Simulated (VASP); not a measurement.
Write the native input for VASP 6.6.1 that does the following.

```
Task                   : single point
Functional             : PBE
Potentials or basis    : VASP PAW PBE potentials, release 64 (S, Mg)
Cutoff                 : 520 eV
k mesh                 : 2 × 2 × 4
Occupations            : gaussian, width 0.05 eV
Spin                   : no spin polarisation
Dipole correction      : no
Further INCAR settings : ALGO = Normal; EDIFF = 1e-06; NBANDS = 24
```

The structure of Mg3S4 lies in POSCAR:

```
Mg3S4
1.0
    0.0000000000      5.2033000000      5.2033000000
    5.2033000000      0.0000000000      5.2033000000
    2.6016500000      2.6016500000      0.0000000000
S Mg
4 3
Direct
    0.2500000000      0.2500000000      0.5000000000
    0.2500000000      0.7500000000      0.5000000000
    0.7500000000      0.2500000000      0.5000000000
    0.7500000000      0.7500000000      0.5000000000
    0.0383667096      0.3660698979      0.0955553207
    0.5000000000      0.0000000000      0.0000000000
    0.5000000000      0.5000000000      0.0000000000
```

The input as run:

INCAR

```
  PREC = Accurate
  ENCUT = 520
  EDIFF = 1E-6
  ISMEAR = 0
  SIGMA = 0.05
  LREAL = False
  LASPH = True
  NELM = 120
  ALGO = Normal
  ISIF = 2
  LWAVE = False
  LCHARG = False
  GGA = PE
  NBANDS = 24
  GGA_COMPAT = False
```

KPOINTS

```
regular mesh
0
Gamma
  2 2 4
```

Potentials or basis: VASP PAW PBE potentials, release 64 (S, Mg).

Run with:

```bash
$ cat potpaw_PBE.64/S/POTCAR potpaw_PBE.64/Mg/POTCAR > POTCAR
$ mpirun -np 1 vasp_std > vasp.out
```

It gave:

* Pressure: 2.9 GPa
* Largest force: 2.354 eV/Å
* Band gap on the k mesh: zero (bands 15 and 16 overlap by 0.84 eV)

Caveat: the k points lie up to 0.52 Å⁻¹ apart, too coarse for converged energies and pressures of a metal; forces of over 1 eV/Å act on the atoms, so gaps and moduli don't describe the material at rest.

It took 62 s on 1 thread of Intel Xeon 8481C (shared host), peak memory 0.28 GiB.
